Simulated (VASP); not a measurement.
Crystal: WS2.

```xyz
3
Lattice="0.0000 2.9312 2.9312 2.9312 0.0000 2.9312 2.9312 2.9312 0.0000" Properties=species:S:1:pos:R:3 pbc="T T T"
W     0.0000    0.0000    0.0000
S     1.4656    1.4656    1.4656
S     4.3967    4.3967    4.3967
```

Base run:

```yaml
Program: VASP 6.6.1
Functional: PBE
Potentials_or_basis: VASP PAW PBE potentials, release 64 (W_sv, S)
Cutoff: 500 eV
k_mesh: 6 × 6 × 6
Occupations: fermi-dirac, width 0.02 eV
Spin: no spin polarisation
```

Its results: band gap on the k mesh zero (bands 13 and 14 overlap by 1.18 eV); pressure 0.8 GPa.

Q: The run is repeated on the same cell with these changes: functional from PBE to r2SCAN; cutoff from 500 eV to 550 eV. What comes out?

A: Band gap on the k mesh zero (bands 13 and 14 overlap by 1.29 eV); pressure -0.3 GPa.

Caveats: the structure was generated, so it needn't be the stable form of WS2; spin-orbit coupling is left out, which moves the levels of the heavy elements; the PAW data sets were made with another functional, which shifts forces and pressure a little (at least some runs).

Wall time of the runs with 3 atoms in the input: PBE single point, 16 s on one MPI rank of Intel Xeon (Emerald Rapids); r2SCAN single point, 64 s on one MPI rank of Intel Xeon 8481C. Launch command: `mpirun -np 1 vasp_std > vasp.out`. Each time covers all that its run computed. The hosts were shared, so the times are rough.
